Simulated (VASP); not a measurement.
Wanted: the native input for a VASP 6.6.1 run.

```
Task                   : single point
Functional             : PBEsol
Dispersion             : D4
Potentials or basis    : VASP PAW PBE potentials, release 64 (Se, W_sv)
Cutoff                 : 400 eV
k mesh                 : 18 × 18 × 1
Occupations            : gaussian, width 0.04 eV
Spin                   : no spin polarisation
Dipole correction      : yes
Further INCAR settings : ALGO = Normal; EDIFF = 1e-06; NBANDS = 20; NELMDL = -8
```

The structure of WSe2 lies in POSCAR:

```
WSe2
1.0
    3.2499138254      0.0000000000      0.0000000000
   -1.6249569127      2.8145079329      0.0000000000
    0.0000000000      0.0000000000     27.7228605917
Se W
2 1
Direct
    0.3333333333      0.6666666667      0.5857593861
    0.3333333333      0.6666666667      0.7099040279
    0.6666666667      0.3333333333      0.6493676623
```

These files were run (other wordings do the same):

INCAR

```
  PREC = Accurate
  ENCUT = 400
  EDIFF = 1E-6
  ISMEAR = 0
  SIGMA = 0.04
  LREAL = F
  LASPH = T
  NELM = 120
  ALGO = Normal
  ISIF = 2
  LWAVE = F
  LCHARG = T
  LDIPOL = T
  IDIPOL = 3
  DIPOL = 0.5 0.5 0.648
  GGA = PS
  IVDW = 13
  LELF = T
  LVHAR = T
  LVACPOTAV = T
  NBANDS = 20
  GGA_COMPAT = F
  NELMDL = -8
```

KPOINTS

```
Automatic mesh
0
Gamma
  18 18 1
```

Potentials or basis: VASP PAW PBE potentials, release 64 (Se, W_sv).

Command:

```bash
$ cat potpaw_PBE.64/Se/POTCAR potpaw_PBE.64/W_sv/POTCAR > POTCAR
$ mpirun -np 1 vasp_std > vasp.out
```

It gave:

| Property | Result |
| --- | --- |
| Largest force | 1.228 eV/Å |
| Band gap on the k mesh | 1.50 eV (least direct gap 1.86 eV) |
| Dispersion energy per atom | -0.193 eV |

Caveat: the PAW data sets were made with another functional, which shifts forces and pressure a little; spin-orbit coupling is left out, which moves the levels of the heavy elements.

Run time: 5 min on 1 thread of Intel Xeon 8481C (shared host), peak memory 0.39 GiB.
